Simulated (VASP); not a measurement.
A run of VASP 6.6.1 is set up as follows.

Contents of INCAR:

```
PREC = Accurate
ENCUT = 500
EDIFF = 1E-6
ISMEAR = 0
SIGMA = 0.2
LREAL = False
LASPH = True
NELM = 120
ALGO = Normal
ISIF = 2
LWAVE = False
LCHARG = True
GGA = PE
LELF = True
LVHAR = True
NBANDS = 23
GGA_COMPAT = False
```

KPOINTS

```
Automatic mesh
0
Gamma
  5 5 5
```

File POSCAR:

```
Al4B3P
1.0
   -2.8082659913      2.8082659913      3.9348379588
    2.8082659913     -2.8082659913      3.9348379588
    2.8082659913      2.8082659913     -3.9348379588
Al B P
4 3 1
Direct
    0.1119589120      0.1119589120      0.5347973388
    0.5771615732      0.5771615732      0.4652026612
    0.4228384268      0.8880410880      0.0000000000
    0.8880410880      0.4228384268      0.0000000000
    0.5000000000      0.5000000000      0.0000000000
    0.7500000000      0.2500000000      0.5000000000
    0.2500000000      0.7500000000      0.5000000000
    0.0000000000      0.0000000000      0.0000000000
```

Potentials or basis: VASP PAW PBE potentials, release 64 (Al, B, P).

The run is started by

```bash
$ cat potpaw_PBE.64/Al/POTCAR potpaw_PBE.64/B/POTCAR potpaw_PBE.64/P/POTCAR > POTCAR
$ mpirun -np 1 vasp_std > vasp.out
```

Problem. Predict the pressure.

Solution. -0.1 GPa.

Problem. Estimate the band gap on the k mesh.

Solution. Zero (bands 13 and 14 overlap by 0.32 eV).

Problem. Predict the largest force.

Solution. 0.016 eV/Å.

Forces in eV/Å, atoms in the order of the input:
```
Al   0.011  0.011 -0.003
Al  -0.011 -0.011 -0.003
Al  -0.011  0.011  0.003
Al   0.011 -0.011  0.003
B    0.000  0.000  0.000
B    0.000  0.000  0.000
B    0.000  0.000  0.000
P    0.000  0.000  0.000
```

Caveat: semilocal functionals underestimate gaps, and a narrow one can read as zero.

The PBE single point behind this (8 atoms in its input) took 57 s of wall time on one MPI rank of Intel Xeon 8481C. The host was shared with other jobs, which can slow a run.
